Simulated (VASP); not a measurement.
# LiH4IO2 (P-1) in VASP: single point with PBE

Aim: the single point of LiH4IO2 with PBE.

Everything below comes from runs of VASP 6.6.1. Logs are shortened: lines on timing, memory, paths and dates and some standing lists are left out, and cuts for length are marked.

### Step 1. The cell of the first run

The typed cell holds 16 atoms: a = 5.495 Å, b = 6.894 Å, c = 7.023 Å, α = 61.90°, β = 80.72°, γ = 67.02°.

### Step 2. Single point, PBE

The input, INCAR:

```
SYSTEM = LiH4IO2
ALGO = Normal ; EDIFF = 1E-7
ENCUT = 520 ; GGA = PE
ISIF = 2 ; ISMEAR = -1
LASPH = .True. ; LCHARG = .False.
LREAL = Auto ; LWAVE = .False.
NBANDS = 40 ; NELM = 60
PREC = Accurate ; SIGMA = 0.1
```

The input, KPOINTS:

```
k-points
0
Gamma
  4 3 3
  0 0 0
```

The input, POSCAR:

```
LiH4IO2
1.0
    5.4952130000      0.0000000000      0.0000000000
    2.6913650000      6.3466280000      0.0000000000
    1.1324730000      3.1126440000      6.1924820000
I Li O H
2 2 4 8
Direct
    0.2530900000      0.1325200000      0.2233800000
    0.7469100000      0.8674800000      0.7766200000
    0.2970000000      0.4060000000      0.4800000000
    0.7030000000      0.5940000000      0.5200000000
    0.9850000000      0.7067000000      0.3080000000
    0.0150000000      0.2933000000      0.6920000000
    0.6060000000      0.4825000000      0.3072000000
    0.3940000000      0.5175000000      0.6928000000
    0.9791610000      0.7105540000      0.1678610000
    0.0208390000      0.2894460000      0.8321390000
    0.0718010000      0.8146800000      0.2871680000
    0.9281990000      0.1853200000      0.7128320000
    0.5646610000      0.6289100000      0.1726180000
    0.4353390000      0.3710900000      0.8273820000
    0.7270900000      0.3631560000      0.2638870000
    0.2729100000      0.6368440000      0.7361130000
```

Potentials or basis: VASP PAW PBE potentials, release 64 (I, Li_sv, O, H).

The run is started by

```sh
> cat potpaw_PBE.64/I/POTCAR potpaw_PBE.64/Li_sv/POTCAR potpaw_PBE.64/O/POTCAR potpaw_PBE.64/H/POTCAR > POTCAR
> mpirun -np 1 vasp_std > vasp.out
```

OUTCAR:

```text
SYSTEM = LiH4IO2
   EDIFF = 1E-7
   ENCUT = 520
   GGA = PE
   ISIF = 2
   ISMEAR = -1
   LASPH = .True.
   LREAL = Auto
   NELM = 60
   PREC = Accurate

 ion  position               nearest neighbor table
   1  0.253  0.133  0.223-
   2  0.747  0.867  0.777-
   3  0.297  0.406  0.480-   7 2.02   5 2.06   6 2.08   8 2.18
   4  0.703  0.594  0.520-   8 2.02   6 2.06   5 2.08   7 2.18
   5  0.985  0.707  0.308-  11 0.98   9 0.98   3 2.06   4 2.08
   6  0.015  0.293  0.692-  12 0.98  10 0.98   4 2.06   3 2.08
   7  0.606  0.483  0.307-  13 0.98  15 0.98   3 2.02   4 2.18
   8  0.394  0.517  0.693-  14 0.98  16 0.98   4 2.02   3 2.18
   9  0.979  0.711  0.168-   5 0.98
  10  0.021  0.289  0.832-   6 0.98
  11  0.072  0.815  0.287-   5 0.98
  12  0.928  0.185  0.713-   6 0.98
  13  0.565  0.629  0.173-   7 0.98
  14  0.435  0.371  0.827-   8 0.98
  15  0.727  0.363  0.264-   7 0.98
  16  0.273  0.637  0.736-   8 0.98

  LATTYP: Found a triclinic cell.
 ALAT       =    13.3859868389
 B/A-ratio  =     0.5183323208
 C/A-ratio  =     0.9258112158
 COS(alpha) =     0.0049486024
 COS(beta)  =     0.4738157915
 COS(gamma) =     0.8627360719

  Lattice vectors:

 A1 = (   7.1665880000,  -9.4592720000,  -6.1924820000)
 A2 = (   2.8038480000,  -6.3466280000,   0.0000000000)
 A3 = (   0.4264190000,   0.1213400000, -12.3849640000)

Analysis of symmetry for initial positions (statically):
=====================================================================
 Subroutine PRICEL returns:
 Original cell was already a primitive cell.

 Routine SETGRP: Setting up the symmetry group for a
 triclinic supercell.

 Subroutine GETGRP returns: Found  2 space group operations
 (whereof  2 operations were pure point group operations)
 out of a pool of  2 trial point group operations.

The static configuration has the point symmetry S_2 .

Analysis of symmetry for dynamics (positions and initial velocities):
=====================================================================
 Subroutine PRICEL returns:
 Original cell was already a primitive cell.

 Routine SETGRP: Setting up the symmetry group for a
 triclinic supercell.

 Subroutine GETGRP returns: Found  2 space group operations
 (whereof  2 operations were pure point group operations)
 out of a pool of  2 trial point group operations.

The dynamic configuration has the point symmetry S_2 .

 Subroutine INISYM returns: Found  2 space group operations
 (whereof  2 operations are pure point group operations),
 and found     1 'primitive' translations

----------------------------------------------------------------------------------------

                                     Primitive cell

  volume of cell :     215.9695

  direct lattice vectors                    reciprocal lattice vectors
     5.495213000  0.000000000  0.000000000     0.181976568 -0.077169383  0.005509466
     2.691365000  6.346628000  0.000000000     0.000000000  0.157563985 -0.079199357
     1.132473000  3.112644000  6.192482000     0.000000000  0.000000000  0.161486138

  length of vectors
     5.495213000  6.893702382  7.022669086     0.197739574  0.176348937  0.161486138

  position of ions in fractional coordinates (direct lattice)
     0.253090000  0.132520000  0.223380000
     0.746910000  0.867480000  0.776620000
     0.297000000  0.406000000  0.480000000
     0.703000000  0.594000000  0.520000000
     0.985000000  0.706700000  0.308000000
     0.015000000  0.293300000  0.692000000
[... 8 lines left out ...]
     0.727090000  0.363156000  0.263887000
     0.272910000  0.636844000  0.736113000

  ion indices of the primitive-cell ions
   primitive index   ion index
                 1           1
                 2           2
                 3           3
                 4           4
                 5           5
                 6           6
[... 8 lines left out ...]
                15          15
                16          16

----------------------------------------------------------------------------------------

 KPOINTS: k-points

Automatic generation of k-mesh.
 Grid dimensions read from file:
 generate k-points for:    4    3    3

 Generating k-lattice:

  Cartesian coordinates                     Fractional coordinates (reciprocal lattice)
     0.045494142 -0.019292346  0.001377366     0.250000000 -0.000000000 -0.000000000
     0.000000000  0.052521328 -0.026399786     0.000000000  0.333333333  0.000000000
     0.000000000  0.000000000  0.053828713     0.000000000  0.000000000  0.333333333

  Length of vectors
     0.049434893  0.058782979  0.053828713

  Shift w.r.t. Gamma in fractional coordinates (k-lattice)
     0.000000000  0.000000000  0.000000000

 Subroutine IBZKPT returns following result:
 ===========================================

 Found     19 irreducible k-points:

 Following reciprocal coordinates:
            Coordinates               Weight
  0.000000  0.000000  0.000000      1.000000
  0.250000  0.000000  0.000000      2.000000
  0.500000  0.000000  0.000000      1.000000
  0.000000  0.333333  0.000000      2.000000
  0.250000  0.333333  0.000000      2.000000
  0.500000  0.333333  0.000000      2.000000
[... 11 lines left out ...]
  0.500000 -0.333333  0.333333      2.000000
 -0.250000 -0.333333  0.333333      2.000000
   k-points           NKPTS =     19   k-points in BZ     NKDIM =     19   number of bands    NBANDS=     40
   number of dos      NEDOS =    301   number of ions     NIONS =     16
   total plane-waves  NPLWV = 122472
   dimension x,y,z NGX =    42 NGY =   54 NGZ =   54
   dimension x,y,z NGXF=    84 NGYF=  108 NGZF=  108
   ions per type =               2   2   4   8
   NGX,Y,Z   is equivalent  to a cutoff of  12.71, 13.02, 12.78 a.u.
   NGXF,Y,Z  is equivalent  to a cutoff of  25.41, 26.04, 25.57 a.u.
 SYSTEM =  LiH4IO2
   PREC   = accura    normal or accurate (medium, high low for compatibility)
   ISTART =      0    job   : 0-new  1-cont  2-samecut
   ICHARG =      2    charge: 1-file 2-atom 10-const
   ISPIN  =      1    spin polarized calculation?
   LNONCOLLINEAR =      F non collinear calculations
   LSORBIT =      F    spin-orbit coupling
   LASPH  =      T    aspherical Exc in radial PAW
   ENCUT  =  520.0 eV  38.22 Ry    6.18 a.u.  10.22 12.82 13.06*2*pi/ulx,y,z
   NELM   =     60;   NELMIN=  2; NELMDL= -5     # of ELM steps
   EDIFF  = 0.1E-06   stopping-criterion for ELM
   LREAL  =      T    real-space projection
   EDIFFG = 0.1E-05   stopping-criterion for IOM
   NSW    =      0    number of steps for IOM
   IBRION =     -1    ionic relax: 0-MD 1-quasi-New 2-CG
   NFREE  =      0    steps in history (QN), initial steepest desc. (CG)
   ISIF   =      2    stress and relaxation
   ISYM   =      2    0-nonsym 1-usesym 2-fastsym
   POTIM  = 0.5000    time-step for ionic-motion
   TEBEG  =    0.0;   TEEND  =   0.0 temperature during run
   PSTRESS=    0.0 pullay stress
   NELECT =      52.0000    total number of electrons
   NUPDOWN=      -1.0000    fix difference up-down
   EMIN   =  10.00;   EMAX   =-10.00  energy-range for DOS
   EFERMI =   0.00;   METHOD = LEGACY
   ISMEAR =    -1;   SIGMA  =   0.10  broadening in eV -4-tet -1-fermi 0-gaus
   EFERMI_NEDOS =   21; number of points for ismear=-14 and -15
   IALGO  =     38    algorithm
   IMIX   =      4    mixing-type and parameters
     AMIX     =   0.40;   BMIX     =  1.00
     AMIX_MAG =   1.60;   BMIX_MAG =  1.00
  volume/ion in A,a.u.               =      13.50        91.09
  Fermi-wavevector in a.u.,A,eV,Ry     =   1.018463  1.924616 14.112867  1.037266
  Thomas-Fermi vector in A             =   2.151922
   LORBIT       =      0    0 simple, 1 ext, 2 COOP (PROOUT), +10 PAW based schemes
   GGA     = PE    functional components
   LHFCALC =     F    Hartree Fock is set to
   AEXX    =    0.0000 exact exchange contribution
   IVDW    =     0    specifies the selected vdW correction
   LEPSILON=     F    determine dielectric tensor
   LRPA    =     F    only Hartree local field effects (RPA)
 non-spin polarized calculation
  energy-cutoff  :      520.00
  volume of cell :      215.97
 maximum number of plane-waves:      5834
 NGX is ok and might be reduce to    42
   NGX = 21   NGY = 25   NGZ = 27

 number of electron      51.9999994 magnetization

 Free energy of the ion-electron system (eV)
  ---------------------------------------------------
  ext. energy  EPLUGINS =         0.00000000
  ---------------------------------------------------
  free energy    TOTEN  =       -71.31053281 eV

  energy without entropy =      -71.31053279  energy(sigma->0) =      -71.31053280

 E-fermi :   2.0261     XC(G=0):  -7.7317

 val. band max:        0.1251808112   @ k =   0.2500  -0.3333   0.3333
 cond. band min:       3.6299395446   @ k =   0.0000   0.0000   0.0000
 fundamental gap:      3.5047587334
 Fermi energy:         2.0261296744

 k-point     1 :       0.0000    0.0000    0.0000
  band No.  band energies     occupation
      1     -44.1298      2.00000
      2     -44.1215      2.00000
      3     -20.7291      2.00000
      4     -20.6213      2.00000
      5     -20.4666      2.00000
      6     -20.4016      2.00000
[... 30 lines left out ...]
     37       9.1714      0.00000
     38       9.3314      0.00000

 k-point     2 :       0.2500    0.0000    0.0000
  band No.  band energies     occupation
      1     -44.1286      2.00000
      2     -44.1227      2.00000
      3     -20.7092      2.00000
      4     -20.6147      2.00000
      5     -20.4857      2.00000
      6     -20.4099      2.00000
[... 30 lines left out ...]
     37       9.1677      0.00000
     38       9.4671      0.00000
[... 654 lines left out ...]
     37       8.8630      0.00000
     38       9.0951      0.00000

 k-point    19 :      -0.2500   -0.3333    0.3333
  band No.  band energies     occupation
      1     -44.1286      2.00000
      2     -44.1227      2.00000
      3     -20.7033      2.00000
      4     -20.6184      2.00000
      5     -20.4834      2.00000
      6     -20.4147      2.00000
[... 30 lines left out ...]
     37       8.9500      0.00000
     38       9.4228      0.00000
 [bands above 38 left out]

------------------------ aborting loop because EDIFF is reached ----------------------------------------

  FORCE on cell =-STRESS in cart. coord.  units (eV):
  Direction    XX          YY          ZZ          XY          YZ          ZX
  --------------------------------------------------------------------------------------
  -------------------------------------------------------------------------------------
  Total        0.2494309      1.1172367      1.9778886     -0.4572829     -0.5725943     -0.0761398
  in kB        1.8504126      8.2882615     14.6730393     -3.3923702     -4.2478117     -0.5648460
  external PRESSURE =       8.2705711 kB  Pullay stress =       0.0000000 kB

 VOLUME and BASIS-vectors are now :
 -----------------------------------------------------------------------------
  energy-cutoff  :      520.00
  volume of cell :      215.97
      direct lattice vectors                 reciprocal lattice vectors
     5.495213000  0.000000000  0.000000000     0.181976568 -0.077169383  0.005509466
     2.691365000  6.346628000  0.000000000     0.000000000  0.157563985 -0.079199357
     1.132473000  3.112644000  6.192482000     0.000000000  0.000000000  0.161486138

 POSITION                                       TOTAL-FORCE (eV/Angst)
 -----------------------------------------------------------------------------------
      2.00041      1.53636      1.38328        -0.064457     -0.061373     -0.094557
      7.31864      7.92291      4.80921         0.064457      0.061373      0.094557
      3.26836      4.07080      2.97239        -0.185023     -0.060337      0.206633
      6.05069      5.38847      3.22009         0.185023      0.060337     -0.206633
      7.66357      5.44386      1.90728        -0.030494     -0.607420      0.443213
      1.65548      4.01542      4.28520         0.030494      0.607420     -0.443213
[... 8 lines left out ...]
      5.27174      3.12620      1.63412         0.360383     -0.316888      0.074073
      4.04731      6.33307      4.55837        -0.360383      0.316888     -0.074073
 -----------------------------------------------------------------------------------
    total drift:                                0.000000      0.000000      0.000000

  FREE ENERGIE OF THE ION-ELECTRON SYSTEM (eV)
  ---------------------------------------------------
  free  energy   TOTEN  =       -71.3105328098 eV

  energy  without entropy=      -71.3105327868  energy(sigma->0) =      -71.31053280
```

It took 11 min on 1 thread of Intel Xeon 8259CL, shared host; peak memory 0.41 GiB.

Results:

* Free energy: -71.3105 eV
* Largest force: 0.753 eV/Å
* Band gap on the k mesh: 3.50 eV (least direct gap 3.51 eV)

Forces in eV/Å, atoms in the order of the input:
```
I   -0.064 -0.061 -0.095
I    0.064  0.061  0.095
Li  -0.185 -0.060  0.207
Li   0.185  0.060 -0.207
O   -0.030 -0.607  0.443
O    0.030  0.607 -0.443
O   -0.344  0.250  0.338
O    0.344 -0.250 -0.338
H   -0.173  0.093 -0.442
H    0.173 -0.093  0.442
H    0.155  0.696 -0.216
H   -0.155 -0.696  0.216
H    0.092  0.152 -0.463
H   -0.092 -0.152  0.463
H    0.360 -0.317  0.074
H   -0.360  0.317 -0.074
```

Caveat: the cutoff is under 1.25 times the usual one of these potentials, so pressure, stress and relaxed cells hold a basis-set (Pulay) error; spin-orbit coupling is left out, which moves the levels of the heavy elements.
